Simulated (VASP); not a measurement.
# Si62C (a cell with a defect) in VASP: further runs, part 2 of 2

VASP 6.6.1. Earlier steps stand in the parts before.

### 3 Single point, PBEsol, collinear spin, zero start

Input file INCAR:

```
SYSTEM = Si62C
PREC     = Accurate       ! precision mode
ENCUT    = 520            ! plane-wave cutoff, eV
EDIFF    = 1E-6           ! SCF threshold, eV
ISMEAR   = -1             ! smearing method
SIGMA    = 0.05           ! smearing width, eV
LREAL    = Auto         
LASPH    = .TRUE.         ! aspherical terms in the spheres
NELM     = 150            ! most SCF steps
ALGO     = Normal         ! electronic algorithm
ISIF     = 2              ! what is computed and relaxed
LWAVE    = .FALSE.        ! write WAVECAR
LCHARG   = .FALSE.        ! write CHGCAR
ISPIN    = 2              ! spin polarisation
MAGMOM   = 0 0 0 0 0 0 0 0 0 0 0 0 0 0 0 0 0 0 0 0 0 0 0 0 0 0 0 0 0 0 0 0 0 0 0 0 0 0 0 0 0 0 0 0 0 0 0 0 0 0 0 0 0 0 0 0 0 0 0 0 0 0 0 ! initial moments
LORBIT   = 11             ! projections on sites
GGA      = PS             ! functional
NELECT   = 253.0        
NBANDS   = 167            ! bands
```

Input file KPOINTS:

```
Automatic mesh
0
G
  1 1 1
  0 0 0
```

Input file POSCAR:

```
Si62C
1.0
   10.8600000000      0.0000000000      0.0000000000
    0.0000000000     10.8600000000      0.0000000000
    0.0000000000      0.0000000000     10.8600000000
Si C
62 1
Direct
    0.4948016575     -0.0003525783     -0.0026920810
    0.6208914365      0.1266637201      0.1231668508
    0.7509066298      0.2492202578      0.0007882136
    0.8733312155      0.3792396869      0.1232568140
    0.7465932781      0.0012466851      0.2479637201
    0.8704406077      0.1295918048      0.3703222836
    0.0968942910      0.1139674033      0.1127951197
    0.2391308471      0.2376157459     -0.0030395028
    0.3688248619      0.3681504604      0.1194103131
    0.5000979742      0.5000134438      0.0019769797
    0.6318794659      0.6312649171      0.1195342541
    0.7624870166      0.7607395028     -0.0030742173
    0.8860487109      0.9029492634      0.1128523020
    0.2391828729      0.0001924494      0.2409694291
    0.3700042357      0.1221687845      0.3692247698
    0.4972280847      0.2507240331      0.2489045120
    0.6244762431      0.3755285451      0.3749825046
    0.7493021179      0.5028835175      0.2490274401
    0.8779098527      0.6300794659      0.3692692449
    0.4973871087      0.0018221915      0.5026255985
    0.6284009208      0.1230405157      0.6302284530
    0.7494427256      0.2507352670      0.5022198895
    0.8770883978      0.3717090239      0.6303445672
    0.7580046041     -0.0007782689      0.7587500921
    0.8871525783      0.1129372928      0.9000449355
    0.0003698895      0.5052437385     -0.0026414365
    0.1257256906      0.6273179558      0.1246103131
    0.2617269797      0.7385269797      0.0029279006
    0.3727133517      0.8744184162      0.1246974217
   -0.0012276243      0.2535009208      0.2479816759
    0.1240056169      0.3737594843      0.3794235727
    0.2491352670      0.4947505525      0.2478814917
    0.3793665746      0.6206315838      0.3662016575
    0.5052831492      0.7509326888      0.2479856354
    0.6262366483      0.8761355433      0.3794625230
   -0.0036045120      0.0036914365      0.4959407919
    0.1224237569      0.1178493554      0.6288665746
    0.2501381215      0.2438225599      0.5025773481
    0.3760055249      0.3704590239      0.6242799263
    0.5006079190      0.4994523020      0.5004608656
    0.6296279926      0.6240740331      0.6242471455
    0.7562155617      0.7500011971      0.5025235727
    0.8821160221      0.8777455801      0.6288350829
    0.2232734807     -0.0350777164      0.7502672192
    0.3572381215      0.1076983425      0.8688264273
    0.4956346225      0.2429301105      0.7521978821
    0.6251282689      0.3748535912      0.8762558932
    0.7570430939      0.5043925414      0.7522510129
    0.8924107735      0.6427374770      0.8687360037
   -0.0000353591      0.7607502762      0.2409750460
    0.1244146409      0.8756162983      0.3742901473
   -0.0017376611      0.5025686004      0.5025308471
    0.1304647330      0.6287308471      0.6226086556
    0.2546567219      0.7454044199      0.4902243094
    0.3713086556      0.8695201657      0.6226885820
    0.0009139042      0.2419915285      0.7587461326
    0.1248167587      0.3754210866      0.8748870166
    0.2504493554      0.4969740331      0.7466670350
    0.3785554328      0.6214573665      0.8683451197
    0.5031338858      0.7495632597      0.7467306630
    0.6247129834      0.8752007366      0.8749351750
    0.0350074586      0.7768104972      0.7500872007
   -0.0363776243      0.0362651013      0.0354285451
```

Potentials or basis: VASP PAW PBE potentials, release 64 (Si, C).

On the command line:

```
$ cat potpaw_PBE.64/Si/POTCAR potpaw_PBE.64/C/POTCAR > POTCAR
$ mpirun -np 1 vasp_gam > vasp.out
```

Run time: 13 min. Hardware: 1 thread of Intel Xeon Platinum 8259CL at 2.50GHz (Skylake/Cascade Lake), shared host; peak memory 1.5 GiB.

It converged, with:

```
Free energy                                           : -349.3489 eV
Largest force                                         : 0.029 eV/Å
Net moment                                            : 0.00 μB per cell
Valence electrons inside the program's atomic spheres : Si 1.69, 1.70, 1.65, 1.68, 1.67, 1.60, 1.66 (each value once); C 2.39
```

Forces on the atoms (eV/Å):
```
Si  -0.005 -0.002  0.006
Si   0.004 -0.004 -0.003
Si  -0.006  0.004  0.005
Si   0.007 -0.003 -0.003
Si  -0.015  0.006  0.008
Si   0.004  0.001 -0.008
Si   0.029  0.002  0.002
Si   0.004  0.005  0.010
Si   0.012 -0.009  0.011
Si  -0.020  0.015  0.000
Si   0.010 -0.014  0.003
Si  -0.008  0.004  0.014
Si   0.000 -0.026 -0.004
Si  -0.002  0.004 -0.003
Si   0.007  0.002 -0.002
Si  -0.001  0.002  0.008
Si  -0.001  0.005 -0.007
Si  -0.005 -0.002  0.005
Si   0.000 -0.008 -0.001
Si   0.001 -0.004  0.003
Si  -0.001  0.006 -0.007
Si  -0.004 -0.001  0.008
Si  -0.007 -0.002 -0.014
Si  -0.001  0.018  0.002
Si  -0.001 -0.007 -0.009
Si   0.004  0.005  0.000
Si  -0.013 -0.006  0.008
Si  -0.007 -0.010 -0.021
Si   0.016  0.018  0.015
Si  -0.007  0.009  0.006
Si  -0.003 -0.001 -0.001
Si   0.004  0.001 -0.008
Si   0.011 -0.008 -0.004
Si  -0.005  0.001 -0.011
Si   0.001  0.002 -0.001
Si  -0.011  0.009 -0.005
Si   0.015 -0.010 -0.002
Si  -0.002  0.003 -0.004
Si   0.005 -0.005  0.000
Si  -0.004  0.003  0.006
Si   0.006 -0.005  0.000
Si  -0.002  0.000  0.002
Si   0.011 -0.015 -0.004
Si  -0.008 -0.003  0.008
Si   0.003  0.004 -0.010
Si   0.000  0.003  0.017
Si   0.005 -0.002 -0.003
Si   0.001  0.000  0.012
Si  -0.007 -0.001 -0.007
Si  -0.006  0.004 -0.003
Si  -0.003  0.006  0.015
Si   0.001  0.002  0.009
Si   0.005  0.007  0.004
Si   0.010 -0.011 -0.017
Si  -0.004 -0.003  0.006
Si  -0.016  0.003  0.001
Si  -0.001 -0.016  0.000
Si  -0.003 -0.003 -0.006
Si   0.001  0.007 -0.010
Si   0.002  0.003 -0.010
Si   0.011  0.000 -0.003
Si   0.005  0.004  0.011
C   -0.008  0.013 -0.013
```

Levels at points of the mesh, in eV from the Fermi level:
Spin up:
```tsv
k point	band 122	band 123	band 124	band 125	band 126	band 127	band 128	band 129	band 130	band 131
(0.00, 0.00, 0.00)	-1.48	-1.01	-0.70	-0.66	-0.24	0.02	0.14	0.22	0.23	0.26
```
Spin down:
| k point | band 123 | band 124 | band 125 | band 126 | band 127 | band 128 | band 129 | band 130 |
| --- | --- | --- | --- | --- | --- | --- | --- | --- |
| (0.00, 0.00, 0.00) | -1.01 | -0.70 | -0.66 | -0.24 | 0.02 | 0.14 | 0.22 | 0.23 |

Caveat: the k points lie up to 0.58 Å⁻¹ apart; the cell carries a net charge on a neutralising background, which shifts energy and pressure; the cell is charged against a uniform background, so pressure and absolute levels hang on convention; no moment was typed at the start, so none could form; the PAW data sets were made with another functional, which shifts forces and pressure a little.

### 4 Single point, PBEsol, collinear spin, zero start

Input file INCAR:

```
SYSTEM = Si62C
PREC = Accurate ; ENCUT = 520
EDIFF = 1E-6 ; ISMEAR = -1
SIGMA = 0.05 ; LREAL = Auto
LASPH = .True. ; NELM = 150
ALGO = Normal ; ISIF = 2
LWAVE = .False. ; LCHARG = .True.
ISPIN = 2 ; MAGMOM = 0 0 0 0 0 0 0 0 0 0 0 0 0 0 0 0 0 0 0 0 0 0 0 0 0 0 0 0 0 0 0 0 0 0 0 0 0 0 0 0 0 0 0 0 0 0 0 0 0 0 0 0 0 0 0 0 0 0 0 0 0 0 0
LORBIT = 11 ; GGA = PS
LELF = .True. ; LVHAR = .True.
NBANDS = 167 ; NELECT = 253.0
```

Input file KPOINTS:

```
regular mesh
0
Gamma
  1 1 1
  0 0 0
```

Input file POSCAR:

```
Si62C
1.0
   10.8600000000      0.0000000000      0.0000000000
    0.0000000000     10.8600000000      0.0000000000
    0.0000000000      0.0000000000     10.8600000000
Si C
62 1
Direct
    0.4972619705     -0.0009879374     -0.0017860037
    0.6257623389      0.1216071823      0.1243557090
    0.7583105893      0.2378482505     -0.0034320442
    0.8732018416      0.3680697053      0.1258037753
    0.7510928177     -0.0031155617      0.2492672192
    0.8739168508      0.1230711786      0.3748575506
    0.1098723757      0.1114271639      0.0981395948
    0.2477972376      0.2526883057      0.0017513812
    0.3737297422      0.3773225599      0.1294168508
    0.5053891344      0.4968690608      0.0015494475
    0.6306051565      0.6284752302      0.1238906998
    0.7599205341      0.7618324125      0.0023635359
    0.8975625230      0.9061407919      0.1032526703
    0.2407006446     -0.0039218232      0.2362534991
    0.3722457643      0.1166147330      0.3667789134
    0.4998362799      0.2473030387      0.2487087477
    0.6232051565      0.3739154696      0.3747928177
    0.7501716390      0.4979259669      0.2492991713
    0.8759267035      0.6280229282      0.3694482505
    0.4916204420     -0.0044981584      0.5063445672
    0.6292862799      0.1185246777      0.6256686924
    0.7490993554      0.2495540516      0.4997973297
    0.8687814917      0.3809395028      0.6248188766
    0.7607500000     -0.0022527624      0.7554771639
    0.8997100368      0.1134674954      0.8843298343
   -0.0024221915      0.4966313996      0.0022645488
    0.1220686004      0.6253598527      0.1236672192
    0.2383502762      0.7412821363     -0.0179933702
    0.3652964088      0.8688407919      0.1125508287
    0.0017107735      0.2381579190      0.2417131676
    0.1225148250      0.3681358195      0.3701413444
    0.2479664825      0.5030972376      0.2539705341
    0.3732498158      0.6286475138      0.3787277164
    0.4967259669      0.7481461326      0.2464187845
    0.6219030387      0.8721259669      0.3788288214
    0.0009565378     -0.0001773481      0.5016726519
    0.1227704420      0.1312339779      0.6246662063
    0.2534205341      0.2458289134      0.4930918048
    0.3781803867      0.3693434622      0.6209516575
    0.5006345304      0.5013367403      0.5000731123
    0.6220141805      0.6295016575      0.6272408840
    0.7548824125      0.7484848066      0.5039882136
    0.8882009208      0.8701888582      0.6352503683
    0.2224954880      0.0095874770      0.7743674954
    0.3722528545      0.1294586556      0.8769639042
    0.5043955801      0.2461643646      0.7474850829
    0.6305114180      0.3682188766      0.8767651934
    0.7472759669      0.5062056169      0.7538866483
    0.8791161142      0.6292348066      0.8790131676
   -0.0013681400      0.7601604972      0.2405895028
    0.1245029466      0.8745243094      0.3739965930
   -0.0005634438      0.4993350829      0.4957574586
    0.1261492634      0.6219788214      0.6258220074
    0.2488186004      0.7547199816      0.5058390424
    0.3555241252      0.8849037753      0.6442417127
   -0.0024611418      0.2554451197      0.7478133517
    0.1253046961      0.3763984346      0.8734678637
    0.2536305709      0.4945230203      0.7459488029
    0.3773689687      0.6187008287      0.8731998158
    0.4945440147      0.7551532228      0.7515477901
    0.6265075506      0.8753335175      0.8751689687
    0.0226694291      0.7487069982      0.7665611418
    0.0017069061      0.0285282689     -0.0059894107
```

On the command line:

```
$ cat potpaw_PBE.64/Si/POTCAR potpaw_PBE.64/C/POTCAR > POTCAR
$ mpirun -np 1 vasp_gam > vasp.out
```

It took 15 min on 1 thread of Intel Xeon Platinum 8259CL at 2.50GHz (Skylake/Cascade Lake), shared host; peak memory 1.5 GiB.

Results (log left out):

- Free energy: -348.2268 eV
- Largest force: 1.989 eV/Å
- Net moment: 0.00 μB per cell
- Valence electrons inside the program's atomic spheres: Si 1.69, 1.70, 1.68, 1.65, 1.67, 1.58, 1.66, 1.62, 1.61 (each value once); C 2.32

Forces on the atoms (eV/Å):
```
Si  -0.016  0.002 -0.009
Si  -0.028  0.038 -0.007
Si  -0.153  0.123 -0.018
Si  -0.008 -0.008  0.006
Si   0.124  0.052 -0.142
Si   0.010  0.022  0.011
Si  -0.037  0.131  0.262
Si  -0.041 -0.033 -0.032
Si  -0.014 -0.017 -0.036
Si  -0.009  0.064 -0.023
Si   0.056  0.055 -0.003
Si   0.066  0.063 -0.089
Si   0.308  0.270 -0.409
Si   0.031  0.008  0.016
Si  -0.004  0.029  0.007
Si  -0.009  0.017  0.012
Si   0.015  0.019 -0.003
Si   0.014  0.014 -0.015
Si   0.003  0.074 -0.078
Si   0.103  0.054 -0.086
Si   0.025  0.010  0.027
Si  -0.004 -0.007  0.010
Si   0.057 -0.068  0.035
Si   0.022 -0.004  0.016
Si  -0.219  0.028  0.188
Si  -0.006  0.002  0.002
Si   0.024  0.014 -0.032
Si  -0.028  0.032 -0.082
Si   0.004 -0.013 -0.011
Si   0.027  0.120  0.145
Si   0.017  0.070  0.043
Si   0.003  0.018 -0.016
Si   0.021  0.002 -0.026
Si   0.017  0.022 -0.015
Si   0.091  0.022 -0.097
Si   0.003 -0.001  0.010
Si   0.037 -0.058  0.049
Si  -0.030  0.011  0.006
Si   0.006 -0.031 -0.005
Si  -0.006 -0.005 -0.004
Si   0.018 -0.007 -0.026
Si   0.000  0.019 -0.027
Si   0.004 -0.022 -0.009
Si   0.475 -0.455 -0.449
Si  -0.026 -0.042 -0.045
Si   0.012  0.006  0.016
Si  -0.057  0.075 -0.018
Si   0.007 -0.013 -0.025
Si   0.007 -0.023 -0.036
Si   0.063  0.113 -0.116
Si   0.020  0.029 -0.009
Si  -0.002  0.032 -0.018
Si   0.024 -0.023 -0.033
Si  -0.011 -0.019 -0.047
Si   0.153 -0.052 -0.157
Si   0.026 -0.102  0.119
Si   0.013  0.033 -0.005
Si   0.018 -0.016 -0.019
Si  -0.009  0.018 -0.020
Si   0.034 -0.022 -0.001
Si  -0.005  0.019 -0.029
Si   0.047 -0.038 -0.029
C   -1.281 -0.654  1.374
```

Levels at points of the mesh, in eV from the Fermi level:
Spin up:
```
           k point  band 123  band 124  band 125  band 126  band 127  band 128  band 129  band 130
(0.00, 0.00, 0.00)     -0.94     -0.66     -0.64     -0.11      0.02      0.10      0.15      0.20
```
Spin down:
```
           k point  band 124  band 125  band 126  band 127  band 128  band 129
(0.00, 0.00, 0.00)     -0.66     -0.64     -0.11      0.02      0.10      0.15
```

Caveat: the k points lie up to 0.58 Å⁻¹ apart; the cell carries a net charge on a neutralising background, which shifts energy and pressure; the cell is charged against a uniform background, so pressure and absolute levels hang on convention; no moment was typed at the start, so none could form; the PAW data sets were made with another functional, which shifts forces and pressure a little.
